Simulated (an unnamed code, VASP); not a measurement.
Be: VASP beside the unnamed code

```
CELL_PARAMETERS angstrom
2.15884 0.00000 0.00000
-1.07942 1.86961 0.00000
0.00000 0.00000 3.41260
ATOMIC_POSITIONS crystal
Be 0.33333 0.66667 0.25000
Be 0.66667 0.33333 0.75000
```

Change from the starting cell: mode 4 frozen in at +0.000 Å, equal normal strain along x, y and z -0.0250.

Alike in both runs: task single point; functional PBE; dispersion D3(BJ); k mesh 24 × 24 × 12; occupations gaussian, width 0.15 eV; no spin polarisation.

|  | VASP | unnamed code |
| --- | --- | --- |
| version | VASP 6.6.1 | unnamed code |
| potentials or method | VASP PAW PBE potentials, release 64 (Be) | scalar-relativistic, plane waves, PAW |
| plane-wave cutoff (eV) | 520 | 520 |
| valence electrons in the cell | 4 | 4 |

The unnamed code gave:

```
gap on the k mesh at the Fermi level (eV)                     : none
pressure (GPa)                                                : 11.5
traceless stress, the component that is largest in VASP (GPa) : 0.38
```

**Question.** Estimate VASP's values.

**Answer.** gap on the k mesh at the Fermi level (eV): none; pressure (GPa): 11.8; traceless stress, the component that is largest in VASP (GPa): 0.40.

A gap of «none» marks a metal or a gap that the smearing closes.

Time and hardware:

- unnamed code: 3.2 s of wall time on 1 thread of an Arm Neoverse V1, started by `dft run input.yaml --threads 1 --pin off --max-ram 2048MiB --backend cpu --events-out ev --progress --plain --runs-dir out`.

Each run was timed once on a shared host, so it is rough. A run may also have computed things that aren't shown. The unnamed code was a development build.
